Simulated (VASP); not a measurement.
Input of a VASP 6.6.1 run:

The input INCAR:

```
SYSTEM = HCO2
PREC     = Accurate       ! precision mode
ENCUT    = 520            ! plane-wave cutoff, eV
EDIFF    = 1E-6           ! SCF threshold, eV
ISMEAR   = -1             ! smearing method
SIGMA    = 0.05           ! smearing width, eV
LREAL    = Auto         
LASPH    = .TRUE.         ! aspherical terms in the spheres
NELM     = 100            ! most SCF steps
ALGO     = Normal         ! electronic algorithm
ISIF     = 2              ! what is computed and relaxed
LWAVE    = .FALSE.        ! write WAVECAR
LCHARG   = .FALSE.        ! write CHGCAR
GGA      = PE             ! functional
NBANDS   = 48             ! bands
```

KPOINTS

```
Automatic mesh
0
G
  2 2 2
  0 0 0
```

Contents of POSCAR:

```
HCO2
1.0
    5.3798660000      0.0000000000      0.0000000000
    0.0000000000      6.0727260000      0.0000000000
   -2.3937950000      0.0000000000      4.9518040000
H C O
4 4 8
Direct
    0.9147844797      0.4704641705      0.7987392070
   -0.0802978348      0.8290510720      0.6344354502
    0.0711884443      0.5954162925      0.3095437542
    0.9280117228      0.1637485373      0.3278805058
    0.3635350807      0.5899986266      1.0203756045
    0.6048666809      0.0501586931      0.5279490061
    0.6746891759      0.5481558035      0.0567873850
    0.3110002180      1.0393849484      0.5542828432
    0.3470290409      0.6295360601      0.2396904239
    0.6758852358      0.1996796826      0.4144348201
    0.7150630351      0.4422725478      0.8666336551
    0.2489783019      0.9237861218      0.7049350095
    0.1634721942      0.5074986094      0.8079883614
    0.7463402864      0.8596468868      0.6478043154
    0.8867099677      0.6268848619      0.2894904564
    0.1247216037      0.1840359667      0.3478934142
```

Potentials or basis: VASP PAW PBE potentials, release 64 (H, C, O).

The run is started by

```sh
$ cat potpaw_PBE.64/H/POTCAR potpaw_PBE.64/C/POTCAR potpaw_PBE.64/O/POTCAR > POTCAR
$ mpirun -np 1 vasp_std > vasp.out
```

Question: Estimate the band gap on the k mesh.

Answer: 2.31 eV, indirect (least direct gap 2.33 eV).

Question: Predict the pressure.

Answer: -9.5 GPa.

Question: What does it give for the largest force?

Answer: 4.962 eV/Å.

Forces in eV/Å, atoms in the order of the input:
```
H    0.802  0.469  1.770
H    0.437  0.734 -0.240
H    1.933 -0.449 -0.604
H    0.614  0.098  0.821
C   -1.433 -2.440  2.559
C    0.482 -1.249  0.744
C    2.943 -0.014 -1.123
C   -0.612  1.802 -2.142
O    1.243  0.633 -1.516
O   -1.635 -2.099  0.759
O   -1.656  1.721  2.074
O    1.951  1.331 -1.011
O   -0.121  0.077 -0.475
O   -2.052  2.298 -0.625
O   -4.034 -0.493 -2.848
O    1.139 -2.419  1.857
```

Caveat: the k points lie up to 0.65 Å⁻¹ apart; forces of over 1 eV/Å act on the atoms, so gaps and moduli don't describe the material at rest. A hybrid or GW would open this gap; PBE tends to underestimate it.

Run time: the PBE single point behind this (16 atoms in its input) needed 97 s (wall time) on one MPI rank of Intel Xeon Platinum 8375C (Ice Lake). The host was shared, so the time is rough.
